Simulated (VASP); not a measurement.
Runs of VASP 6.6.1 on BAs. The structure is that of space group F-43m (No. 216), or close to it. The cells are those of the table. 

```tsv
task	cell	k mesh	smearing	gap on the mesh (eV)	pressure (GPa)
single point	a = 3.278 Å, angles 60.0°, 2 atoms	10 × 10 × 10	gaussian 0.02 eV	1.04	11.6
single point	a = 3.378 Å, angles 60.0°, 2 atoms	6 × 6 × 6	gaussian 0.1 eV	1.22	-3.1
single point	a = 3.368 Å, angles 60.0°, 2 atoms	10 × 10 × 10	gaussian 0.01 eV	1.11	-1.9
single point	a = 3.346 Å, angles 60.0°, 2 atoms	12 × 12 × 12	gaussian 0.01 eV	1.10	1.0
single point	a = 3.324 Å, angles 60.0°, 2 atoms	10 × 10 × 10	gaussian 0.01 eV	(b)	4.1
single point	a = 3.312 Å, angles 60.0°, 2 atoms	10 × 10 × 10	gaussian 0.02 eV	1.07	5.8
relaxation of cell and atoms	relaxed from a = 3.346 Å, angles 60.0°, 2 atoms	12 × 12 × 12	gaussian 0.01 eV	1.11	0.0
single point	a = 3.379 Å, angles 60.0°, 2 atoms	10 × 10 × 10	gaussian 0.02 eV	1.12	(c)
single point	a = 3.243 Å, angles 60.0°, 2 atoms	10 × 10 × 10	gaussian 0.02 eV	1.01	(a)
```

Alike in all rows: level LDA; potentials or basis VASP PAW LDA potentials, release 64 (B, As); no spin polarisation; cutoff (eV) 500.

**Question.** Fill in the values left out.

**Answer.** (a) 18.2; (b) 1.08; (c) -3.3.

Caveats: the cell stands under pressure (at least some runs); the cell stands under tension (at least some runs).

A k mesh can miss the band edges, and the runs leave out spin-orbit coupling on As.

Wall time of the runs with 2 atoms in the input: LDA single point (8 runs), 3.4 to 17 s each on one MPI rank of Intel Xeon 8481C; LDA cell relaxation, 20 s on one MPI rank of Intel Xeon (Emerald Rapids). Launch command: `mpirun -np 1 vasp_std > vasp.out`. The times give a sense of scale, and aren't a controlled comparison. The hosts were shared with other jobs.
